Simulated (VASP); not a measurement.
Runs of VASP 6.6.1 on ScRu3. The structure is that of space group Pm-3m (No. 221), or close to it. The cells are those of the table. 

| task | level | cell | cutoff (eV) | gap on the mesh (eV) | pressure (GPa) | relaxed volume (Å³/atom) |
| --- | --- | --- | --- | --- | --- | --- |
| relaxation of cell and atoms | PBE+D3(BJ) | relaxed from a = 3.938 Å, 4 atoms | 600 | none | -0.2 | (a) |
| single point | PBE+D3(BJ) | a = 3.886 Å, 4 atoms | 520 | none | 0.3 | - |
| single point | revPBE+D3(BJ) | a = 3.868 Å, 4 atoms | 520 | none | 0.3 | - |
| relaxation of cell and atoms | PBE+D4 | relaxed from a = 3.938 Å, 4 atoms | 600 | none | -0.1 | 14.82 |
| relaxation of cell and atoms | revPBE+D3(BJ) | relaxed from a = 3.938 Å, 4 atoms | 600 | none | 0.0 | 14.49 |
| single point | PBE+D4 | a = 3.897 Å, 4 atoms | 520 | none | 0.3 | - |

Alike in all rows: potentials or basis VASP PAW PBE potentials, release 64 (Sc_sv, Ru_pv); no spin polarisation; k mesh 6 × 6 × 6; smearing fermi-dirac 0.1 eV.

Task: Estimate the missing entries.

Result: (a) 14.70.

Caveats: the dispersion term is far too large for a dense solid, which distorts pressure and volume (at least some runs); the PAW data sets were made with another functional, which shifts forces and pressure a little (at least some runs).

A k mesh can miss the band edges, and the runs leave out spin-orbit coupling on Ru.

A gap of «none» marks levels without a gap at the run's occupations.

Wall time of the runs with 4 atoms in the input: PBE+D3(BJ) single point, 22 s; PBE+D4 single point, 23 s; revPBE+D3(BJ) single point, 23 s; PBE+D4 cell relaxation, 64 s; PBE+D3(BJ) cell relaxation, 65 s; revPBE+D3(BJ) cell relaxation, 77 s. They ran on one MPI rank of AMD EPYC 9R45 (Zen 5). Launch command: `mpirun -np 1 vasp_std > vasp.out`. This isn't a like-for-like benchmark. The hosts were shared with other jobs.
